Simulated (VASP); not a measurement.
# AlClF2 (P6/mmm) in VASP: single point with PBE

Aim: the single point of AlClF2 with PBE.

Everything below comes from runs of VASP 6.6.1. Logs are shortened: lines on timing, memory, paths and dates and some standing lists are left out, and cuts for length are marked.

## (1) The cell of the first run

The structure is hexagonal, space group P6/mmm (No. 191). The conventional cell has a = 4.279 Å, b = 4.279 Å, c = 8.434 Å, α = 90.00°, β = 90.00°, γ = 120.00°. Al (site symmetry -6m2) has 3 Al at 2.47 Å and 6 F at 2.56 Å and 6 Cl at 3.33 Å within 3.4 Å. Within 2.1 Å of Cl (site symmetry 6mm) lie 1 F at 1.58 Å. Within 3.3 Å of F (site symmetry -6m2) lie 3 F at 2.47 Å and 6 Cl at 3.16 Å. F (site symmetry 6mm) has 1 F at 1.32 Å and 1 Cl at 1.58 Å within 1.8 Å.

The cell was built from a structure type or drawn by symmetry, and may not be a known phase.

## (2) Single point, PBE

The input, INCAR:

```
PREC = Accurate
ENCUT = 520
EDIFF = 1E-6
ISMEAR = 0
SIGMA = 0.1
LREAL = F
LASPH = T
NELM = 60
ALGO = Normal
ISIF = 2
LWAVE = F
LCHARG = T
GGA = PE
LELF = T
LVHAR = T
NBANDS = 34
```

The input, KPOINTS:

```
regular mesh
0
Gamma
  6 6 2
```

The input, POSCAR:

```
AlClF2
1.0
    4.2790356700      0.0000000000      0.0000000000
   -2.1395178400      3.7057536000      0.0000000000
    0.0000000000      0.0000000000      8.4338964400
Al Cl F
2 2 4
Direct
    0.3333333300      0.6666666700      0.0000000000
    0.6666666700      0.3333333300      0.0000000000
    0.0000000000      0.0000000000      0.7344995100
    0.0000000000      0.0000000000      0.2655004900
    0.3333333300      0.6666666700      0.5000000000
    0.6666666700      0.3333333300      0.5000000000
    0.0000000000      0.0000000000      0.9214751100
    0.0000000000      0.0000000000      0.0785248900
```

Potentials or basis: VASP PAW PBE potentials, release 64 (Al, Cl, F).

Command:

```
$ cat potpaw_PBE.64/Al/POTCAR potpaw_PBE.64/Cl/POTCAR potpaw_PBE.64/F/POTCAR > POTCAR
$ mpirun -np 1 vasp_std > vasp.out
```

OUTCAR:

```text
PREC = Accurate
   ENCUT = 520
   EDIFF = 1E-6
   ISMEAR = 0
   LREAL = F
   LASPH = T
   NELM = 60
   ISIF = 2
   GGA = PE

 ion  position               nearest neighbor table
   1  0.333  0.667  0.000-   2 2.47   2 2.47   2 2.47   8 2.56   7 2.56   8 2.56   7 2.56   8 2.56
                             7 2.56
   2  0.667  0.333  0.000-   1 2.47   1 2.47   1 2.47   8 2.56   7 2.56   7 2.56   8 2.56   7 2.56
                             8 2.56
   3  0.000  0.000  0.734-   7 1.58
   4  0.000  0.000  0.266-   8 1.58
   5  0.333  0.667  0.500-
   6  0.667  0.333  0.500-
   7  0.000  0.000  0.921-   8 1.32   3 1.58   1 2.56   2 2.56   2 2.56   1 2.56   2 2.56   1 2.56

   8  0.000  0.000  0.079-   7 1.32   4 1.58   1 2.56   2 2.56   2 2.56   1 2.56   2 2.56   1 2.56

  LATTYP: Found a hexagonal cell.
 ALAT       =     4.2790356700
 C/A-ratio  =     1.9709806345

  Lattice vectors:

 A1 = (   4.2790356700,   0.0000000000,   0.0000000000)
 A2 = (  -2.1395178400,   3.7057536000,   0.0000000000)
 A3 = (   0.0000000000,   0.0000000000,   8.4338964400)

Analysis of symmetry for initial positions (statically):
=====================================================================
 Subroutine PRICEL returns:
 Original cell was already a primitive cell.

 Routine SETGRP: Setting up the symmetry group for a
 hexagonal supercell.

 Subroutine GETGRP returns: Found 24 space group operations
 (whereof 24 operations were pure point group operations)
 out of a pool of 24 trial point group operations.

The static configuration has the point symmetry D_6h.

Analysis of symmetry for dynamics (positions and initial velocities):
=====================================================================
 Subroutine PRICEL returns:
 Original cell was already a primitive cell.

 Routine SETGRP: Setting up the symmetry group for a
 hexagonal supercell.

 Subroutine GETGRP returns: Found 24 space group operations
 (whereof 24 operations were pure point group operations)
 out of a pool of 24 trial point group operations.

The dynamic configuration has the point symmetry D_6h.

 Subroutine INISYM returns: Found 24 space group operations
 (whereof 24 operations are pure point group operations),
 and found     1 'primitive' translations

----------------------------------------------------------------------------------------

                                     Primitive cell

  volume of cell :     133.7367

  direct lattice vectors                    reciprocal lattice vectors
     4.279035670  0.000000000  0.000000000     0.233697514  0.134925323  0.000000000
    -2.139517840  3.705753600  0.000000000     0.000000000  0.269850645  0.000000000
     0.000000000  0.000000000  8.433896440     0.000000000  0.000000000  0.118569158

  length of vectors
     4.279035670  4.279035678  8.433896440     0.269850646  0.269850645  0.118569158

  position of ions in fractional coordinates (direct lattice)
     0.333333330  0.666666670  0.000000000
     0.666666670  0.333333330  0.000000000
     0.000000000  0.000000000  0.734499510
     0.000000000  0.000000000  0.265500490
     0.333333330  0.666666670  0.500000000
     0.666666670  0.333333330  0.500000000
     0.000000000  0.000000000  0.921475110
     0.000000000  0.000000000  0.078524890

  ion indices of the primitive-cell ions
   primitive index   ion index
                 1           1
                 2           2
                 3           3
                 4           4
                 5           5
                 6           6
                 7           7
                 8           8

----------------------------------------------------------------------------------------

 KPOINTS: regular mesh

Automatic generation of k-mesh.
 Grid dimensions read from file:
 generate k-points for:    6    6    2

 Generating k-lattice:

  Cartesian coordinates                     Fractional coordinates (reciprocal lattice)
     0.038949586  0.022487554  0.000000000     0.166666667  0.000000000  0.000000000
     0.000000000  0.044975108  0.000000000     0.000000000  0.166666667  0.000000000
     0.000000000  0.000000000  0.059284579     0.000000000  0.000000000  0.500000000

  Length of vectors
     0.044975108  0.044975108  0.059284579

  Shift w.r.t. Gamma in fractional coordinates (k-lattice)
     0.000000000  0.000000000  0.000000000

 Subroutine IBZKPT returns following result:
 ===========================================

 Found     14 irreducible k-points:

 Following reciprocal coordinates:
            Coordinates               Weight
  0.000000  0.000000  0.000000      1.000000
  0.166667 -0.000000  0.000000      6.000000
  0.333333 -0.000000  0.000000      6.000000
  0.500000 -0.000000  0.000000      3.000000
  0.166667  0.166667  0.000000      6.000000
  0.333333  0.166667  0.000000     12.000000
  0.333333  0.333333  0.000000      2.000000
  0.000000  0.000000  0.500000      1.000000
  0.166667 -0.000000  0.500000      6.000000
  0.333333 -0.000000  0.500000      6.000000
  0.500000 -0.000000  0.500000      3.000000
  0.166667  0.166667  0.500000      6.000000
  0.333333  0.166667  0.500000     12.000000
  0.333333  0.333333  0.500000      2.000000
   k-points           NKPTS =     14   k-points in BZ     NKDIM =     14   number of bands    NBANDS=     34
   number of dos      NEDOS =    301   number of ions     NIONS =      8
   total plane-waves  NPLWV =  65536
   dimension x,y,z NGX =    32 NGY =   32 NGZ =   64
   dimension x,y,z NGXF=    64 NGYF=   64 NGZF=  128
   ions per type =               2   2   4
   NGX,Y,Z   is equivalent  to a cutoff of  12.43, 12.43, 12.62 a.u.
   NGXF,Y,Z  is equivalent  to a cutoff of  24.86, 24.86, 25.23 a.u.
 SYSTEM =  unknown system
   PREC   = accura    normal or accurate (medium, high low for compatibility)
   ISTART =      0    job   : 0-new  1-cont  2-samecut
   ICHARG =      2    charge: 1-file 2-atom 10-const
   ISPIN  =      1    spin polarized calculation?
   LNONCOLLINEAR =      F non collinear calculations
   LSORBIT =      F    spin-orbit coupling
   LASPH  =      T    aspherical Exc in radial PAW
   ENCUT  =  520.0 eV  38.22 Ry    6.18 a.u.   7.96  7.96 15.68*2*pi/ulx,y,z
   NELM   =     60;   NELMIN=  2; NELMDL= -5     # of ELM steps
   EDIFF  = 0.1E-05   stopping-criterion for ELM
   LREAL  =      F    real-space projection
   EDIFFG = 0.1E-04   stopping-criterion for IOM
   NSW    =      0    number of steps for IOM
   IBRION =     -1    ionic relax: 0-MD 1-quasi-New 2-CG
   NFREE  =      0    steps in history (QN), initial steepest desc. (CG)
   ISIF   =      2    stress and relaxation
   ISYM   =      2    0-nonsym 1-usesym 2-fastsym
   POTIM  = 0.5000    time-step for ionic-motion
   TEBEG  =    0.0;   TEEND  =   0.0 temperature during run
   PSTRESS=    0.0 pullay stress
   NELECT =      48.0000    total number of electrons
   NUPDOWN=      -1.0000    fix difference up-down
   EMIN   =  10.00;   EMAX   =-10.00  energy-range for DOS
   EFERMI =   0.00;   METHOD = LEGACY
   ISMEAR =     0;   SIGMA  =   0.10  broadening in eV -4-tet -1-fermi 0-gaus
   EFERMI_NEDOS =   21; number of points for ismear=-14 and -15
   IALGO  =     38    algorithm
   IMIX   =      4    mixing-type and parameters
     AMIX     =   0.40;   BMIX     =  1.00
     AMIX_MAG =   1.60;   BMIX_MAG =  1.00
  volume/ion in A,a.u.               =      16.72       112.81
  Fermi-wavevector in a.u.,A,eV,Ry     =   1.163425  2.198554 18.416267  1.353557
  Thomas-Fermi vector in A             =   2.299975
   LORBIT       =      0    0 simple, 1 ext, 2 COOP (PROOUT), +10 PAW based schemes
   GGA     = PE    functional components
   LHFCALC =     F    Hartree Fock is set to
   AEXX    =    0.0000 exact exchange contribution
   IVDW    =     0    specifies the selected vdW correction
   LEPSILON=     F    determine dielectric tensor
   LRPA    =     F    only Hartree local field effects (RPA)
 non-spin polarized calculation
 Gauss-broadening in eV      SIGMA  =   0.10
  energy-cutoff  :      520.00
  volume of cell :      133.74
 maximum number of plane-waves:      3624
 NGX is ok and might be reduce to    32
   NGX = 15   NGY = 15   NGZ = 31

 number of electron      47.9999990 magnetization

 Free energy of the ion-electron system (eV)
  ---------------------------------------------------
  ext. energy  EPLUGINS =         0.00000000
  ---------------------------------------------------
  free energy    TOTEN  =        -7.58654916 eV

  energy without entropy =       -7.54283545  energy(sigma->0) =       -7.56469231

 E-fermi :   1.8462     XC(G=0):  -8.8843

 val. band max:        1.8408612106   @ k =   0.3333  -0.0000   0.5000
 cond. band min:       1.8909843712   @ k =   0.5000  -0.0000   0.0000
 fundamental gap:      0.0501231606
 Fermi energy:         1.8462386164

 k-point     1 :       0.0000    0.0000    0.0000
  band No.  band energies     occupation
      1     -30.4814      2.00000
      2     -25.2955      2.00000
      3     -18.1516      2.00000
      4     -17.3426      2.00000
      5     -17.1502      2.00000
      6     -12.5445      2.00000
[... 26 lines left out ...]
     33       8.9015      0.00000
     34       8.9015      0.00000

 k-point     2 :       0.1667   -0.0000    0.0000
  band No.  band energies     occupation
      1     -30.4790      2.00000
      2     -25.2934      2.00000
      3     -18.1038      2.00000
      4     -17.3914      2.00000
      5     -17.1474      2.00000
      6     -12.5285      2.00000
[... 26 lines left out ...]
     33       8.7595      0.00000
     34       9.1852      0.00000

 k-point     3 :       0.3333   -0.0000    0.0000
  band No.  band energies     occupation
      1     -30.4741      2.00000
      2     -25.2896      2.00000
      3     -17.9798      2.00000
      4     -17.5173      2.00000
      5     -17.1423      2.00000
      6     -12.4959      2.00000
[... 26 lines left out ...]
     33       9.6872      0.00000
     34       9.7877      0.00000

 k-point     4 :       0.5000   -0.0000    0.0000
  band No.  band energies     occupation
      1     -30.4715      2.00000
      2     -25.2877      2.00000
      3     -17.8790      2.00000
      4     -17.6189      2.00000
      5     -17.1398      2.00000
      6     -12.4794      2.00000
[... 26 lines left out ...]
     33      10.1010      0.00000
     34      10.5432      0.00000

 k-point     5 :       0.1667    0.1667    0.0000
  band No.  band energies     occupation
      1     -30.4753      2.00000
      2     -25.2906      2.00000
      3     -18.0165      2.00000
      4     -17.4799      2.00000
      5     -17.1438      2.00000
      6     -12.5042      2.00000
[... 251 lines left out ...]
 k-point    12 :       0.1667    0.1667    0.5000
  band No.  band energies     occupation
      1     -30.4754      2.00000
      2     -25.2906      2.00000
      3     -18.0121      2.00000
      4     -17.4798      2.00000
      5     -17.1474      2.00000
      6     -12.5263      2.00000
[... 26 lines left out ...]
     33       9.5779      0.00000
     34       9.9666      0.00000

 k-point    13 :       0.3333    0.1667    0.5000
  band No.  band energies     occupation
      1     -30.4715      2.00000
      2     -25.2878      2.00000
      3     -17.8798      2.00000
      4     -17.6155      2.00000
      5     -17.1396      2.00000
      6     -12.5119      2.00000
[... 26 lines left out ...]
     33      10.4055      0.00000
     34      11.2266      0.00000

 k-point    14 :       0.3333    0.3333    0.5000
  band No.  band energies     occupation
      1     -30.4703      2.00000
      2     -25.2867      2.00000
      3     -17.7480      2.00000
      4     -17.7480      2.00000
      5     -17.1369      2.00000
      6     -12.5074      2.00000
[... 26 lines left out ...]
     33      10.0744      0.00000
     34      11.5159      0.00000

------------------------ aborting loop because EDIFF is reached ----------------------------------------

  FORCE on cell =-STRESS in cart. coord.  units (eV):
  Direction    XX          YY          ZZ          XY          YZ          ZX
  --------------------------------------------------------------------------------------
  -------------------------------------------------------------------------------------
  Total       12.4885465     12.4885465     61.9851371     -0.0000000      0.0000000     -0.0000000
  in kB      149.6138388    149.6138393    742.5871654     -0.0000002      0.0000000     -0.0000000
  external PRESSURE =     347.2716145 kB  Pullay stress =       0.0000000 kB

 VOLUME and BASIS-vectors are now :
 -----------------------------------------------------------------------------
  energy-cutoff  :      520.00
  volume of cell :      133.74
      direct lattice vectors                 reciprocal lattice vectors
     4.279035670  0.000000000  0.000000000     0.233697514  0.134925323  0.000000000
    -2.139517840  3.705753600  0.000000000     0.000000000  0.269850645  0.000000000
     0.000000000  0.000000000  8.433896440     0.000000000  0.000000000  0.118569158

 POSITION                                       TOTAL-FORCE (eV/Angst)
 -----------------------------------------------------------------------------------
     -0.00000      2.47050      0.00000         0.000000      0.000000      0.000000
      2.13952      1.23525      0.00000         0.000000     -0.000000      0.000000
      0.00000      0.00000      6.19469         0.000000      0.000000     -7.962477
      0.00000      0.00000      2.23920         0.000000     -0.000000      7.962477
     -0.00000      2.47050      4.21695        -0.000000      0.000000      0.000000
      2.13952      1.23525      4.21695         0.000000      0.000000      0.000000
      0.00000      0.00000      7.77163         0.000000      0.000000    -20.691142
      0.00000      0.00000      0.66227         0.000000     -0.000000     20.691142
 -----------------------------------------------------------------------------------
    total drift:                                0.000000      0.000000      0.000000

  FREE ENERGIE OF THE ION-ELECTRON SYSTEM (eV)
  ---------------------------------------------------
  free  energy   TOTEN  =        -7.5865491630 eV

  energy  without entropy=       -7.5428354498  energy(sigma->0) =       -7.56469231
```

It took 2 min on 1 thread of Intel Xeon 8259CL, shared host; peak memory 0.26 GiB.

Results:

```
Free energy            : -7.5865 eV
Pressure               : 34.7 GPa
Largest force          : 20.691 eV/Å
Band gap on the k mesh : zero (bands 24 and 25 overlap by 0.14 eV)
```

Forces on the atoms (eV/Å):
```
Al    0.000   0.000   0.000
Al    0.000   0.000   0.000
Cl    0.000   0.000  -7.962
Cl    0.000   0.000   7.962
F     0.000   0.000   0.000
F     0.000   0.000   0.000
F     0.000   0.000 -20.691
F     0.000   0.000  20.691
```

Levels at points of the mesh, in eV from the Fermi level:
| k point | band 21 | band 22 | band 23 | band 24 | band 25 | band 26 | band 27 | band 28 |
| --- | --- | --- | --- | --- | --- | --- | --- | --- |
| (0.00, 0.00, 0.00) | -0.50 | -0.40 | -0.18 | -0.18 | -0.04 | -0.04 | 0.87 | 3.43 |
| (0.50, 0.00, 0.00) | -0.73 | -0.63 | -0.46 | 0.04 | 0.67 | 1.16 | 2.09 | 2.50 |
| (0.00, 0.00, 0.50) | -0.63 | -0.40 | -0.15 | -0.15 | -0.04 | -0.04 | 1.38 | 3.44 |
| (0.50, 0.00, 0.50) | -0.73 | -0.70 | -0.46 | 0.04 | 0.67 | 1.38 | 2.00 | 2.50 |

Caveat: the k points lie up to 0.37 Å⁻¹ apart; forces of over 1 eV/Å act on the atoms, so gaps and moduli don't describe the material at rest.
